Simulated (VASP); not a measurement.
# TaBiO (P6_3/mmc) in VASP: single point with PBE

Aim: the single point of TaBiO with PBE.

Everything below comes from runs of VASP 6.6.1. Logs are shortened: lines on timing, memory, paths and dates and some standing lists are left out, and cuts for length are marked.

## (1) The cell of the first run

Symmetry: P6_3/mmc, No. 194, hexagonal system. Conventional cell: a = 4.774 Å, b = 4.774 Å, c = 5.738 Å, α = 90.00°, β = 90.00°, γ = 120.00°. Ta (site symmetry -6m2) has 5 Bi at 2.76 to 2.87 Å and 6 O at 3.11 Å within 3.6 Å. Bi (site symmetry -6m2) has 5 Ta at 2.76 to 2.87 Å and 6 O at 3.11 Å within 3.6 Å. Within 3.8 Å of O (site symmetry -3m) lie 2 O at 2.87 Å and 6 Ta at 3.11 Å and 6 Bi at 3.11 Å.

The cell was generated, and may not be a known phase.

## (2) Single point, PBE

File INCAR:

```
ALGO = Normal
EDIFF = 1E-6
ENCUT = 600
GGA = PE
GGA_COMPAT = F
ISIF = 2
ISMEAR = 0
LASPH = T
LCHARG = T
LELF = T
LREAL = F
LVHAR = T
LWAVE = F
NBANDS = 41
NELM = 120
PREC = Accurate
SIGMA = 0.15
```

File KPOINTS:

```
k-points
0
Gamma
  3 3 2
```

File POSCAR:

```
TaBiO
1.0
    4.7739315610      0.0000000000      0.0000000000
   -2.3869657805      4.1343460078      0.0000000000
    0.0000000000      0.0000000000      5.7381345325
Ta Bi O
2 2 2
Direct
    0.3333333333      0.6666666667      0.7500000000
    0.6666666667      0.3333333333      0.2500000000
    0.3333333333      0.6666666667      0.2500000000
    0.6666666667      0.3333333333      0.7500000000
    0.0000000000      0.0000000000      0.0000000000
    0.0000000000      0.0000000000      0.5000000000
```

Potentials or basis: VASP PAW PBE potentials, release 64 (Ta_pv, Bi_d, O).

Run with:

```console
$ cat potpaw_PBE.64/Ta_pv/POTCAR potpaw_PBE.64/Bi_d/POTCAR potpaw_PBE.64/O/POTCAR > POTCAR
$ mpirun -np 1 vasp_std > vasp.out
```

OUTCAR:

```text
EDIFF = 1E-6
   ENCUT = 600
   GGA = PE
   ISIF = 2
   ISMEAR = 0
   LASPH = T
   LREAL = F
   NELM = 120
   PREC = Accurate

 ion  position               nearest neighbor table
   1  0.333  0.667  0.750-   4 2.76   4 2.76   4 2.76   3 2.87   3 2.87
   2  0.667  0.333  0.250-   3 2.76   3 2.76   3 2.76   4 2.87   4 2.87
   3  0.333  0.667  0.250-   2 2.76   2 2.76   2 2.76   1 2.87   1 2.87
   4  0.667  0.333  0.750-   1 2.76   1 2.76   1 2.76   2 2.87   2 2.87
   5  0.000  0.000  0.000-
   6  0.000  0.000  0.500-

  LATTYP: Found a hexagonal cell.
 ALAT       =     4.7739315610
 C/A-ratio  =     1.2019725166

  Lattice vectors:

 A1 = (   4.7739315610,   0.0000000000,   0.0000000000)
 A2 = (  -2.3869657805,   4.1343460078,   0.0000000000)
 A3 = (   0.0000000000,   0.0000000000,   5.7381345325)

Analysis of symmetry for initial positions (statically):
=====================================================================
 Subroutine PRICEL returns:
 Original cell was already a primitive cell.

 Routine SETGRP: Setting up the symmetry group for a
 hexagonal supercell.

 Subroutine GETGRP returns: Found 24 space group operations
 (whereof 12 operations were pure point group operations)
 out of a pool of 24 trial point group operations.

The static configuration has the point symmetry D_3d.
 The point group associated with its full space group is D_6h.

Analysis of symmetry for dynamics (positions and initial velocities):
=====================================================================
 Subroutine PRICEL returns:
 Original cell was already a primitive cell.

 Routine SETGRP: Setting up the symmetry group for a
 hexagonal supercell.

 Subroutine GETGRP returns: Found 24 space group operations
 (whereof 12 operations were pure point group operations)
 out of a pool of 24 trial point group operations.

The dynamic configuration has the point symmetry D_3d.
 The point group associated with its full space group is D_6h.

 Subroutine INISYM returns: Found 24 space group operations
 (whereof 12 operations are pure point group operations),
 and found     1 'primitive' translations

----------------------------------------------------------------------------------------

                                     Primitive cell

  volume of cell :     113.2540

  direct lattice vectors                    reciprocal lattice vectors
     4.773931561  0.000000000  0.000000000     0.209470954  0.120938112  0.000000000
    -2.386965781  4.134346008  0.000000000     0.000000000  0.241876224  0.000000000
     0.000000000  0.000000000  5.738134533     0.000000000  0.000000000  0.174272666

  length of vectors
     4.773931561  4.773931561  5.738134533     0.241876224  0.241876224  0.174272666

  position of ions in fractional coordinates (direct lattice)
     0.333333333  0.666666667  0.750000000
     0.666666667  0.333333333  0.250000000
     0.333333333  0.666666667  0.250000000
     0.666666667  0.333333333  0.750000000
     0.000000000  0.000000000  0.000000000
     0.000000000  0.000000000  0.500000000

  ion indices of the primitive-cell ions
   primitive index   ion index
                 1           1
                 2           2
                 3           3
                 4           4
                 5           5
                 6           6

----------------------------------------------------------------------------------------

 KPOINTS: k-points

Automatic generation of k-mesh.
 Grid dimensions read from file:
 generate k-points for:    3    3    2

 Generating k-lattice:

  Cartesian coordinates                     Fractional coordinates (reciprocal lattice)
     0.069823651  0.040312704  0.000000000     0.333333333 -0.000000000  0.000000000
     0.000000000  0.080625408  0.000000000     0.000000000  0.333333333  0.000000000
     0.000000000  0.000000000  0.087136333     0.000000000  0.000000000  0.500000000

  Length of vectors
     0.080625408  0.080625408  0.087136333

  Shift w.r.t. Gamma in fractional coordinates (k-lattice)
     0.000000000  0.000000000  0.000000000

 Subroutine IBZKPT returns following result:
 ===========================================

 Found      6 irreducible k-points:

 Following reciprocal coordinates:
            Coordinates               Weight
  0.000000  0.000000  0.000000      1.000000
  0.333333 -0.000000  0.000000      6.000000
  0.333333  0.333333  0.000000      2.000000
  0.000000  0.000000  0.500000      1.000000
  0.333333 -0.000000  0.500000      6.000000
  0.333333  0.333333  0.500000      2.000000
   k-points           NKPTS =      6   k-points in BZ     NKDIM =      6   number of bands    NBANDS=     41
   number of dos      NEDOS =    301   number of ions     NIONS =      6
   total plane-waves  NPLWV =  76800
   dimension x,y,z NGX =    40 NGY =   40 NGZ =   48
   dimension x,y,z NGXF=    80 NGYF=   80 NGZF=   96
   ions per type =               2   2   2
   NGX,Y,Z   is equivalent  to a cutoff of  13.93, 13.93, 13.91 a.u.
   NGXF,Y,Z  is equivalent  to a cutoff of  27.86, 27.86, 27.81 a.u.
 SYSTEM =  unknown system
   PREC   = accura    normal or accurate (medium, high low for compatibility)
   ISTART =      0    job   : 0-new  1-cont  2-samecut
   ICHARG =      2    charge: 1-file 2-atom 10-const
   ISPIN  =      1    spin polarized calculation?
   LNONCOLLINEAR =      F non collinear calculations
   LSORBIT =      F    spin-orbit coupling
   LASPH  =      T    aspherical Exc in radial PAW
   ENCUT  =  600.0 eV  44.10 Ry    6.64 a.u.   9.53  9.53 11.46*2*pi/ulx,y,z
   NELM   =    120;   NELMIN=  2; NELMDL= -5     # of ELM steps
   EDIFF  = 0.1E-05   stopping-criterion for ELM
   LREAL  =      F    real-space projection
   EDIFFG = 0.1E-04   stopping-criterion for IOM
   NSW    =      0    number of steps for IOM
   IBRION =     -1    ionic relax: 0-MD 1-quasi-New 2-CG
   NFREE  =      0    steps in history (QN), initial steepest desc. (CG)
   ISIF   =      2    stress and relaxation
   ISYM   =      2    0-nonsym 1-usesym 2-fastsym
   POTIM  = 0.5000    time-step for ionic-motion
   TEBEG  =    0.0;   TEEND  =   0.0 temperature during run
   PSTRESS=    0.0 pullay stress
   NELECT =      64.0000    total number of electrons
   NUPDOWN=      -1.0000    fix difference up-down
   EMIN   =  10.00;   EMAX   =-10.00  energy-range for DOS
   EFERMI =   0.00;   METHOD = LEGACY
   ISMEAR =     0;   SIGMA  =   0.15  broadening in eV -4-tet -1-fermi 0-gaus
   EFERMI_NEDOS =   21; number of points for ismear=-14 and -15
   IALGO  =     38    algorithm
   IMIX   =      4    mixing-type and parameters
     AMIX     =   0.40;   BMIX     =  1.00
     AMIX_MAG =   1.60;   BMIX_MAG =  1.00
  volume/ion in A,a.u.               =      18.88       127.38
  Fermi-wavevector in a.u.,A,eV,Ry     =   1.353475  2.557697 24.924439  1.831895
  Thomas-Fermi vector in A             =   2.480727
   LORBIT       =      0    0 simple, 1 ext, 2 COOP (PROOUT), +10 PAW based schemes
   GGA     = PE    functional components
   LHFCALC =     F    Hartree Fock is set to
   AEXX    =    0.0000 exact exchange contribution
   IVDW    =     0    specifies the selected vdW correction
   LEPSILON=     F    determine dielectric tensor
   LRPA    =     F    only Hartree local field effects (RPA)
 non-spin polarized calculation
 Gauss-broadening in eV      SIGMA  =   0.15
  energy-cutoff  :      600.00
  volume of cell :      113.25
 maximum number of plane-waves:      3826
 NGX is ok and might be reduce to    40
   NGX = 19   NGY = 19   NGZ = 23

 number of electron      64.0000007 magnetization

 Free energy of the ion-electron system (eV)
  ---------------------------------------------------
  ext. energy  EPLUGINS =         0.00000000
  ---------------------------------------------------
  free energy    TOTEN  =       -36.07569693 eV

  energy without entropy =      -35.99557991  energy(sigma->0) =      -36.03563842

 E-fermi :   6.3784     XC(G=0): -11.2505

 val. band max:        6.3517414779   @ k =   0.3333   0.3333   0.0000
 cond. band min:       6.3920904096   @ k =   0.3333  -0.0000   0.0000
 fundamental gap:      0.0403489316
 Fermi energy:         6.3784369961

 k-point     1 :       0.0000    0.0000    0.0000
  band No.  band energies     occupation
      1     -29.3575      2.00000
      2     -29.3209      2.00000
      3     -29.1180      2.00000
      4     -29.1180      2.00000
      5     -29.1038      2.00000
      6     -29.1038      2.00000
[... 33 lines left out ...]
     40       9.4370      0.00000
     41       9.9332      0.00000

 k-point     2 :       0.3333   -0.0000    0.0000
  band No.  band energies     occupation
      1     -29.3498      2.00000
      2     -29.3287      2.00000
      3     -29.1188      2.00000
      4     -29.1182      2.00000
      5     -29.1085      2.00000
      6     -29.1010      2.00000
[... 33 lines left out ...]
     40       8.5623      0.00000
     41       9.0771      0.00000

 k-point     3 :       0.3333    0.3333    0.0000
  band No.  band energies     occupation
      1     -29.3392      2.00000
      2     -29.3392      2.00000
      3     -29.1196      2.00000
      4     -29.1145      2.00000
      5     -29.1145      2.00000
      6     -29.0995      2.00000
[... 33 lines left out ...]
     40       8.1906      0.00000
     41       8.1906      0.00000

 k-point     4 :       0.0000    0.0000    0.5000
  band No.  band energies     occupation
      1     -29.3462      2.00000
      2     -29.3462      2.00000
      3     -29.1110      2.00000
      4     -29.1110      2.00000
      5     -29.1110      2.00000
      6     -29.1110      2.00000
[... 33 lines left out ...]
     40      11.0537      0.00000
     41      11.0537      0.00000

 k-point     5 :       0.3333   -0.0000    0.5000
  band No.  band energies     occupation
      1     -29.3468      2.00000
      2     -29.3468      2.00000
      3     -29.1132      2.00000
      4     -29.1132      2.00000
      5     -29.1098      2.00000
      6     -29.1098      2.00000
[... 33 lines left out ...]
     40       9.7244      0.00000
     41      11.7533      0.00000

 k-point     6 :       0.3333    0.3333    0.5000
  band No.  band energies     occupation
      1     -29.3471      2.00000
      2     -29.3471      2.00000
      3     -29.1137      2.00000
      4     -29.1137      2.00000
      5     -29.1097      2.00000
      6     -29.1097      2.00000
[... 33 lines left out ...]
     40       8.8948      0.00000
     41      12.1802      0.00000

------------------------ aborting loop because EDIFF is reached ----------------------------------------

  FORCE on cell =-STRESS in cart. coord.  units (eV):
  Direction    XX          YY          ZZ          XY          YZ          ZX
  --------------------------------------------------------------------------------------
  -------------------------------------------------------------------------------------
  Total        0.1860248      0.1860248     -0.0724385      0.0000000      0.0000000      0.0000000
  in kB        2.6316475      2.6316475     -1.0247701      0.0000000      0.0000000      0.0000000
  external PRESSURE =       1.4128416 kB  Pullay stress =       0.0000000 kB

 VOLUME and BASIS-vectors are now :
 -----------------------------------------------------------------------------
  energy-cutoff  :      600.00
  volume of cell :      113.25
      direct lattice vectors                 reciprocal lattice vectors
     4.773931561  0.000000000  0.000000000     0.209470954  0.120938112  0.000000000
    -2.386965781  4.134346008  0.000000000     0.000000000  0.241876224  0.000000000
     0.000000000  0.000000000  5.738134533     0.000000000  0.000000000  0.174272666

 POSITION                                       TOTAL-FORCE (eV/Angst)
 -----------------------------------------------------------------------------------
     -0.00000      2.75623      4.30360        -0.000000      0.000000      0.000000
      2.38697      1.37812      1.43453         0.000000      0.000000      0.000000
     -0.00000      2.75623      1.43453         0.000000     -0.000000      0.000000
      2.38697      1.37812      4.30360        -0.000000      0.000000      0.000000
      0.00000      0.00000      0.00000        -0.000000      0.000000      0.000000
      0.00000      0.00000      2.86907        -0.000000      0.000000      0.000000
 -----------------------------------------------------------------------------------
    total drift:                               -0.000000      0.000000     -0.000000

  FREE ENERGIE OF THE ION-ELECTRON SYSTEM (eV)
  ---------------------------------------------------
  free  energy   TOTEN  =       -36.0756969309 eV

  energy  without entropy=      -35.9955799068  energy(sigma->0) =      -36.03563842
```

Wall time 58 s (1 thread of Intel Xeon (Emerald Rapids), shared host); peak memory 0.27 GiB.

What came out:

* Free energy: -36.0757 eV
* Pressure: 0.1 GPa
* Band gap on the k mesh: zero (bands 32 and 33 overlap by 0.18 eV)

Caveat: the k points lie up to 0.55 Å⁻¹ apart; spin-orbit coupling is left out, which moves the levels of the heavy elements.

The gap in the log of VASP goes by the Fermi energy; the results here count the filled bands.